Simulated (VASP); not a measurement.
# LaFeO2 (P1) in VASP: notebook

The runs below take LaFeO2 through single point, with r2SCAN.

Everything below comes from runs of VASP 6.6.1. Logs are shortened: lines on timing, memory, paths and dates and some standing lists are left out, and cuts for length are marked.

## 1. The cell of the first run

The typed cell holds 4 atoms: a = 4.084 Å, b = 4.063 Å, c = 3.533 Å, α = 89.62°, β = 89.70°, γ = 90.33°.

## 2. Single point, r2SCAN, collinear spin, ferromagnetic start

POSCAR reads:

```
LaFeO2
1.0
    4.0840360000     -0.0116550000      0.0106190000
   -0.0116550000      4.0627950000      0.0134520000
    0.0092450000      0.0117120000      3.5327050000
La Fe O
1 1 2
Direct
    0.4922570000      0.4645650000      0.5532900000
    0.0021420000      0.9814860000      0.0503520000
    0.5274450000      0.9779630000      0.9844520000
    0.0456950000      0.4771110000      0.0256460000
```

INCAR.step1 reads:

```
PREC = Accurate
ENCUT = 520
ISMEAR = -5
SIGMA = 0.1
LREAL = False
LASPH = True
NELM = 150
ISPIN = 2
MAGMOM = 0 -0.93 0 0
LMAXMIX = 6
GGA = PE
ALGO = Normal
EDIFF = 1E-4
LWAVE = True
LCHARG = False
```

INCAR.step2 reads:

```
PREC = Accurate
ENCUT = 520
EDIFF = 1E-6
ISMEAR = -1
SIGMA = 0.1
LREAL = False
LASPH = True
NELM = 150
ALGO = Normal
ISIF = 2
LWAVE = False
LCHARG = False
ISPIN = 2
MAGMOM = 0 -0.93 0 0
LORBIT = 11
LMAXMIX = 6
METAGGA = R2SCAN
LMIXTAU = True
ISTART = 1
```

KPOINTS reads:

```
Automatic mesh
0
Gamma
  5 5 5
  0 0.5 0.5
```

Potentials or basis: VASP PAW PBE potentials, release 64 (La, Fe, O).

The run is started by

```sh
cat potpaw_PBE.64/La/POTCAR potpaw_PBE.64/Fe/POTCAR potpaw_PBE.64/O/POTCAR > POTCAR
cp INCAR.step1 INCAR
mpirun -np 1 vasp_std > vasp.out
cp INCAR.step2 INCAR
mpirun -np 1 vasp_std > vasp.out
```

OUTCAR:

```text
PREC = Accurate
   ENCUT = 520
   EDIFF = 1E-6
   ISMEAR = -1
   LREAL = False
   LASPH = True
   NELM = 150
   ISIF = 2
   ISPIN = 2
   LORBIT = 11
   METAGGA = R2SCAN
   ISTART = 1

 ion  position               nearest neighbor table
   1  0.492  0.465  0.553-   4 2.47   3 2.49   3 2.59   4 2.62   4 2.82   2 3.29   2 3.32   2 3.36
                             2 3.38   2 3.40
   2  0.002  0.981  0.050-   3 1.95   4 2.02   4 2.06   3 2.16   1 3.29   1 3.32   1 3.36   1 3.38
                             1 3.40
   3  0.527  0.978  0.984-   2 1.95   2 2.16   1 2.49   1 2.59
   4  0.046  0.477  0.026-   2 2.02   2 2.06   1 2.47   1 2.62   1 2.82

  LATTYP: Found a triclinic cell.
 ALAT       =     5.3860521258
 B/A-ratio  =     0.7582671575
 C/A-ratio  =     1.0028791304
 COS(alpha) =     0.0008918392
 COS(beta)  =     0.4329173557
 COS(gamma) =     0.7548514999

  Lattice vectors:

 A1 = (   4.0747910000,  -0.0233670000,  -3.5220860000)
 A2 = (   4.0840360000,  -0.0116550000,   0.0106190000)
 A3 = (   0.0024100000,  -4.0745070000,  -3.5461570000)

Analysis of symmetry for initial positions (statically):
=====================================================================
 Subroutine PRICEL returns:
 Original cell was already a primitive cell.

 Routine SETGRP: Setting up the symmetry group for a
 triclinic supercell.

 Subroutine GETGRP returns: Found  1 space group operations
 (whereof  1 operations were pure point group operations)
 out of a pool of  2 trial point group operations.

The static configuration has the point symmetry C_1 .

Analysis of symmetry for dynamics (positions and initial velocities):
=====================================================================
 Subroutine PRICEL returns:
 Original cell was already a primitive cell.

 Routine SETGRP: Setting up the symmetry group for a
 triclinic supercell.

 Subroutine GETGRP returns: Found  1 space group operations
 (whereof  1 operations were pure point group operations)
 out of a pool of  2 trial point group operations.

The dynamic configuration has the point symmetry C_1 .

Analysis of structural, dynamic, and magnetic symmetry:
=====================================================================
 Subroutine PRICEL returns:
 Original cell was already a primitive cell.

 Routine SETGRP: Setting up the symmetry group for a
 triclinic supercell.

 Subroutine GETGRP returns: Found  1 space group operations
 (whereof  1 operations were pure point group operations)
 out of a pool of  2 trial point group operations.

The overall configuration has the point symmetry C_1 .

 Subroutine INISYM returns: Found  1 space group operations
 (whereof  1 operations are pure point group operations),
 and found     1 'primitive' translations

----------------------------------------------------------------------------------------

                                     Primitive cell

  volume of cell :      58.6152

  direct lattice vectors                    reciprocal lattice vectors
     4.084036000 -0.011655000  0.010619000     0.244859507  0.000704561 -0.000643127
    -0.011655000  4.062795000  0.013452000     0.000704562  0.246140702 -0.000817876
     0.009245000  0.011712000  3.532705000    -0.000738709 -0.000939384  0.283074254

  length of vectors
     4.084066436  4.062833987  3.532736511     0.244861365  0.246143069  0.283076776

  position of ions in fractional coordinates (direct lattice)
     0.492257000  0.464565000  0.553290000
     0.002142000  0.981486000  0.050352000
     0.527445000  0.977963000  0.984452000
     0.045695000  0.477111000  0.025646000

  ion indices of the primitive-cell ions
   primitive index   ion index
                 1           1
                 2           2
                 3           3
                 4           4

----------------------------------------------------------------------------------------

 KPOINTS: Automatic mesh

Automatic generation of k-mesh.
 Grid dimensions read from file:
 generate k-points for:    5    5    5

 Generating k-lattice:

  Cartesian coordinates                     Fractional coordinates (reciprocal lattice)
     0.048971901  0.000140912 -0.000128625     0.200000000  0.000000000  0.000000000
     0.000140912  0.049228140 -0.000163575    -0.000000000  0.200000000  0.000000000
    -0.000147742 -0.000187877  0.056614851     0.000000000 -0.000000000  0.200000000

  Length of vectors
     0.048972273  0.049228614  0.056615355

  Shift w.r.t. Gamma in fractional coordinates (k-lattice)
     0.000000000  0.500000000  0.500000000

 Subroutine IBZKPT returns following result:
 ===========================================

 Found     63 irreducible k-points:

 Following reciprocal coordinates:
            Coordinates               Weight
  0.000000  0.100000  0.100000      2.000000
  0.200000  0.100000  0.100000      2.000000
  0.400000  0.100000  0.100000      2.000000
 -0.400000  0.100000  0.100000      2.000000
 -0.200000  0.100000  0.100000      2.000000
  0.000000  0.300000  0.100000      2.000000
[... 16 lines left out ...]
  0.400000 -0.100000  0.100000      2.000000
 -0.400000 -0.100000  0.100000      2.000000
 [... further k-points ...]
   k-points           NKPTS =     63   k-points in BZ     NKDIM =     63   number of bands    NBANDS=     19
   number of dos      NEDOS =    301   number of ions     NIONS =      4
   total plane-waves  NPLWV =  25200
   dimension x,y,z NGX =    30 NGY =   30 NGZ =   28
   dimension x,y,z NGXF=    60 NGYF=   60 NGZF=   56
   ions per type =               1   1   2
   NGX,Y,Z   is equivalent  to a cutoff of  12.21, 12.28, 13.18 a.u.
   NGXF,Y,Z  is equivalent  to a cutoff of  24.42, 24.55, 26.35 a.u.
 SYSTEM =  unknown system
   PREC   = accura    normal or accurate (medium, high low for compatibility)
   ISTART =      1    job   : 0-new  1-cont  2-samecut
   ICHARG =      0    charge: 1-file 2-atom 10-const
   ISPIN  =      2    spin polarized calculation?
   LNONCOLLINEAR =      F non collinear calculations
   LSORBIT =      F    spin-orbit coupling
   LASPH  =      T    aspherical Exc in radial PAW
   ENCUT  =  520.0 eV  38.22 Ry    6.18 a.u.   7.59  7.55  6.57*2*pi/ulx,y,z
   NELM   =    150;   NELMIN=  2; NELMDL=  0     # of ELM steps
   EDIFF  = 0.1E-05   stopping-criterion for ELM
   LREAL  =      F    real-space projection
   EDIFFG = 0.1E-04   stopping-criterion for IOM
   NSW    =      0    number of steps for IOM
   IBRION =     -1    ionic relax: 0-MD 1-quasi-New 2-CG
   NFREE  =      0    steps in history (QN), initial steepest desc. (CG)
   ISIF   =      2    stress and relaxation
   ISYM   =      2    0-nonsym 1-usesym 2-fastsym
   POTIM  = 0.5000    time-step for ionic-motion
   TEBEG  =    0.0;   TEEND  =   0.0 temperature during run
   PSTRESS=    0.0 pullay stress
   NELECT =      31.0000    total number of electrons
   NUPDOWN=      -1.0000    fix difference up-down
   EMIN   =  10.00;   EMAX   =-10.00  energy-range for DOS
   EFERMI =   0.00;   METHOD = LEGACY
   ISMEAR =    -1;   SIGMA  =   0.10  broadening in eV -4-tet -1-fermi 0-gaus
   EFERMI_NEDOS =   21; number of points for ismear=-14 and -15
   IALGO  =     38    algorithm
   IMIX   =      4    mixing-type and parameters
     AMIX     =   0.40;   BMIX     =  1.00
     AMIX_MAG =   1.60;   BMIX_MAG =  1.00
  volume/ion in A,a.u.               =      14.65        98.89
  Fermi-wavevector in a.u.,A,eV,Ry     =   1.323910  2.501828 23.847453  1.752738
  Thomas-Fermi vector in A             =   2.453484
   LORBIT       =     11    0 simple, 1 ext, 2 COOP (PROOUT), +10 PAW based schemes
   METAGGA = R2SCAN    functional components
   LHFCALC =     F    Hartree Fock is set to
   AEXX    =    0.0000 exact exchange contribution
   IVDW    =     0    specifies the selected vdW correction
   LEPSILON=     F    determine dielectric tensor
   LRPA    =     F    only Hartree local field effects (RPA)
 spin polarized calculation
  energy-cutoff  :      520.00
  volume of cell :       58.62
 maximum number of plane-waves:      1590
 NGX is ok and might be reduce to    30
   NGX = 15   NGY = 15   NGZ = 13

 number of electron      30.9999999 magnetization      -3.2643011

 Free energy of the ion-electron system (eV)
  ---------------------------------------------------
  ext. energy  EPLUGINS =         0.00000000
  ---------------------------------------------------
  free energy    TOTEN  =       -65.35580612 eV

  energy without entropy =      -65.28804537  energy(sigma->0) =      -65.32192574

 E-fermi :   8.3290     XC(G=0): -11.6245

 val. band max:        8.3260286703   @ k =  -0.4000   0.1000   0.1000
 cond. band min:       8.3404708427   @ k =   0.2000   0.1000   0.1000
 fundamental gap:      0.0144421724
 Fermi energy:         8.3289624234

 spin component 1

 k-point     1 :       0.0000    0.1000    0.1000
  band No.  band energies     occupation
      1     -26.2675      1.00000
      2     -12.7792      1.00000
      3     -12.1420      1.00000
      4      -9.4536      1.00000
      5      -9.3107      1.00000
      6      -8.9563      1.00000
[... 11 lines left out ...]
     18       9.8205      0.00000
     19      10.2245      0.00000

 k-point     2 :       0.2000    0.1000    0.1000
  band No.  band energies     occupation
      1     -26.2540      1.00000
      2     -12.8493      1.00000
      3     -12.2392      1.00000
      4      -9.4370      1.00000
      5      -9.1765      1.00000
      6      -8.8660      1.00000
[... 476 lines left out ...]
 k-point    24 :      -0.4000   -0.1000    0.1000
  band No.  band energies     occupation
      1     -26.2317      1.00000
      2     -13.0541      1.00000
      3     -12.2947      1.00000
      4      -9.3779      1.00000
      5      -8.9828      1.00000
      6      -8.7037      1.00000
[... 11 lines left out ...]
     18      10.0063      0.00000
     19      10.1507      0.00000

 [... further k-points ...]

 spin component 2

 k-point     1 :       0.0000    0.1000    0.1000
  band No.  band energies     occupation
      1     -26.2035      1.00000
      2     -12.9963      1.00000
      3     -12.3815      1.00000
      4      -9.3841      1.00000
      5      -9.2539      1.00000
      6      -8.9469      1.00000
[... 11 lines left out ...]
     18       7.8054      0.99470
     19       9.8494      0.00000

 k-point     2 :       0.2000    0.1000    0.1000
  band No.  band energies     occupation
      1     -26.1902      1.00000
      2     -13.0607      1.00000
      3     -12.4559      1.00000
      4      -9.3760      1.00000
      5      -9.1379      1.00000
      6      -8.8523      1.00000
[... 476 lines left out ...]
 k-point    24 :      -0.4000   -0.1000    0.1000
  band No.  band energies     occupation
      1     -26.1681      1.00000
      2     -13.2482      1.00000
      3     -12.4905      1.00000
      4      -9.3190      1.00000
      5      -8.9657      1.00000
      6      -8.6948      1.00000
[... 11 lines left out ...]
     18       9.1626      0.00024
     19      10.1038      0.00000

 [... further k-points ...]
[... 5 lines left out ...]
  --------------------------------------------------------------------------------------
  -------------------------------------------------------------------------------------
  Total       -1.6616046     -3.5638287     -2.2563858      0.3277333     -0.2758866     -0.2146919
  in kB      -45.4179702    -97.4129865    -61.6756005      8.9581957     -7.5410299     -5.8683463
  external PRESSURE =     -68.1688524 kB  Pullay stress =       0.0000000 kB

 VOLUME and BASIS-vectors are now :
 -----------------------------------------------------------------------------
  energy-cutoff  :      520.00
  volume of cell :       58.62
      direct lattice vectors                 reciprocal lattice vectors
     4.084036000 -0.011655000  0.010619000     0.244859507  0.000704561 -0.000643127
    -0.011655000  4.062795000  0.013452000     0.000704562  0.246140702 -0.000817876
     0.009245000  0.011712000  3.532705000    -0.000738709 -0.000939384  0.283074254

 POSITION                                       TOTAL-FORCE (eV/Angst)
 -----------------------------------------------------------------------------------
      2.01010      1.88818      1.96609         0.290088      0.238019     -0.392407
     -0.00223      3.98814      0.19110         0.668380     -0.250640     -0.581018
      2.15181      3.97865      3.49653        -0.564195     -0.040268      0.515720
      0.18130      1.93817      0.09750        -0.394273      0.052889      0.457705
 -----------------------------------------------------------------------------------
    total drift:                               -0.009469      0.002583      0.006832

  FREE ENERGIE OF THE ION-ELECTRON SYSTEM (eV)
  ---------------------------------------------------
  free  energy   TOTEN  =       -65.3558061198 eV

  energy  without entropy=      -65.2880453684  energy(sigma->0) =      -65.32192574

 total charge

# of ion       s       p       d       f       tot
--------------------------------------------------
    1        1.980   5.702   0.579   0.201   8.462
    2        0.351   0.407   6.116   0.000   6.874
    3        1.563   3.457   0.000   0.000   5.020
    4        1.563   3.459   0.000   0.000   5.022
--------------------------------------------------
tot          5.457  13.025   6.694   0.201  25.378

 magnetization (x)

# of ion       s       p       d       f       tot
--------------------------------------------------
    1        0.004   0.003   0.054   0.034   0.096
    2       -0.019  -0.002  -3.308   0.000  -3.330
    3       -0.009  -0.082   0.000   0.000  -0.091
    4       -0.010  -0.098   0.000   0.000  -0.108
--------------------------------------------------
tot         -0.034  -0.179  -3.254   0.034  -3.433
```

Run time: 18 min. Hardware: 1 thread of Intel Xeon Platinum 8375C at 2.90GHz (Ice Lake), shared host; peak memory 0.31 GiB.

What came out:

```yaml
Free_energy: -65.3558 eV
Pressure: -6.8 GPa
Largest_force: 0.920 eV/Å
Net_moment: -3.26 μB per cell
Site_moments: La +0.10; Fe -3.33; O -0.09, -0.11 μB
Valence_electrons_inside_the_program's_atomic_spheres: La 8.46; Fe 6.87; O 5.02
```

Forces in eV/Å, atoms in the order of the input:
```
La   0.290  0.238 -0.392
Fe   0.668 -0.251 -0.581
O   -0.564 -0.040  0.516
O   -0.394  0.053  0.458
```

Levels at points of the mesh, in eV from the Fermi level:
Spin up:
```csv
k point,band 12,band 13,band 14,band 15,band 16,band 17
"(0.00, 0.50, 0.50)",-4.36,-1.20,0.45,0.63,0.95,1.02
```
Spin down:
| k point | band 15 | band 16 | band 17 | band 18 | band 19 |
| --- | --- | --- | --- | --- | --- |
| (0.00, 0.50, 0.50) | -3.29 | -3.13 | -2.17 | 1.07 | 1.75 |

Caveat: the PAW data sets were made with another functional, which shifts forces and pressure a little; spin-orbit coupling is left out, which moves the levels of the heavy elements; a cell with one magnetic atom can't hold antiferromagnetic order, which such compounds often take; semilocal functionals often make such compounds metallic where correlation or magnetic order opens a gap, which also shifts bond lengths; tetrahedron occupations give inexact forces and stress in metals. With open d or f shells a metallic result of r2SCAN can be an artefact of self-interaction; +U or a hybrid may open a gap.

(Continued in part 2 of 2.)
